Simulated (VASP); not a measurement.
Set up this calculation in VASP 6.6.1, as the native input.

```
Task                   : single point
Functional             : PBE
Potentials or basis    : VASP PAW PBE potentials, release 64 (Ti_sv, H)
Cutoff                 : 520 eV
k mesh                 : 6 × 6 × 1
Occupations            : gaussian, width 0.1 eV
Spin                   : no spin polarisation
Dipole correction      : yes
Further INCAR settings : ALGO = Normal; EDIFF = 1e-07; NBANDS = 47
```

The structure of Ti3H lies in POSCAR:

```
Ti3H
1.0
    4.6037402164      0.0000000000      0.0000000000
   -2.3018701082      3.9869559799      0.0000000000
    0.0000000000      0.0000000000     22.4968206792
Ti H
6 2
Direct
    0.6666666667      0.3333333333      0.1778029019
    0.3333333333      0.6666666667      0.2195747837
    0.0000000000      0.0000000000      0.2613466656
    0.6666666667      0.3333333333      0.2980472718
    0.3333333333      0.6666666667      0.3304570052
    0.0000000000      0.0000000000      0.3776898434
    0.3376320199      1.0000000000      0.4261411342
    0.6623679801      1.0000000000      0.4261411342
```

The input as run:

INCAR

```
PREC     = Accurate       # precision mode
ENCUT    = 520            # plane-wave cutoff, eV
EDIFF    = 1E-7           # SCF threshold, eV
ISMEAR   = 0              # smearing method
SIGMA    = 0.1            # smearing width, eV
LREAL    = F              # projectors in reciprocal space
LASPH    = T              # aspherical terms in the spheres
NELM     = 60             # most SCF steps
ALGO     = Normal         # electronic algorithm
ISIF     = 2              # what is computed and relaxed
LWAVE    = F              # write WAVECAR
LCHARG   = T              # write CHGCAR
LDIPOL   = T            
IDIPOL   = 3            
DIPOL    = 0.5 0.5 0.315
GGA      = PE             # functional
LELF     = T              # ELF
LVHAR    = T            
LVACPOTAV= T            
NBANDS   = 47             # bands
```

KPOINTS

```
regular mesh
0
Gamma
  6 6 1
```

Potentials or basis: VASP PAW PBE potentials, release 64 (Ti_sv, H).

Run with:

```bash
$ cat potpaw_PBE.64/Ti_sv/POTCAR potpaw_PBE.64/H/POTCAR > POTCAR
$ mpirun -np 1 vasp_std > vasp.out
```

Results of the run:

```
Largest force          : 1.666 eV/Å
Band gap on the k mesh : zero (bands 37 and 38 overlap by 0.26 eV)
```

Wall time 22 min on 1 thread of Intel Xeon 8259CL (shared host), peak memory 0.58 GiB.
